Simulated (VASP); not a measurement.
Wanted: the native input for a VASP 6.6.1 run.

| Property | Result |
| --- | --- |
| Task | single point |
| Functional | PBE |
| Potentials or basis | VASP PAW PBE potentials, release 64 (Pb_d, Se) |
| Cutoff | 500 eV |
| k mesh | 6 × 6 × 6 |
| Occupations | methfessel-paxton, width 0.05 eV |
| Spin | no spin polarisation |
| Dipole correction | no |
| Further INCAR settings | ALGO = Normal; EDIFF = 1e-06; NBANDS = 20 |

The structure of PbSe2 lies in POSCAR:

```
PbSe2
1.0
    2.0150468078      1.1633878169      5.7137171036
   -2.0150468078      1.1633878169      5.7137171036
    0.0000000000     -2.3267756338      5.7137171036
Pb Se
1 2
Direct
    0.0000000000      0.0000000000      0.0000000000
    0.2362761235      0.2362761235      0.2362761235
    0.7637238765      0.7637238765      0.7637238765
```

One way to write it, as run:

INCAR

```
  PREC = Accurate
  ENCUT = 500
  EDIFF = 1E-6
  ISMEAR = 1
  SIGMA = 0.05
  LREAL = False
  LASPH = True
  NELM = 120
  ALGO = Normal
  ISIF = 2
  LWAVE = False
  LCHARG = False
  GGA = PE
  NBANDS = 20
  GGA_COMPAT = False
```

KPOINTS

```
regular mesh
0
Gamma
  6 6 6
```

Potentials or basis: VASP PAW PBE potentials, release 64 (Pb_d, Se).

The run is started by

```bash
$ cat potpaw_PBE.64/Pb_d/POTCAR potpaw_PBE.64/Se/POTCAR > POTCAR
$ mpirun -np 1 vasp_std > vasp.out
```

It gave:

```
Pressure               : 2.6 GPa
Largest force          : 0.306 eV/Å
Band gap on the k mesh : zero (bands 13 and 14 overlap by 0.63 eV)
```

Caveat: semilocal functionals underestimate gaps, and a narrow one can read as zero; spin-orbit coupling is left out, which moves the levels of the heavy elements.

Run time: 66 s on 1 thread of Intel Xeon 8481C, with other jobs on the host, peak memory 0.33 GiB.
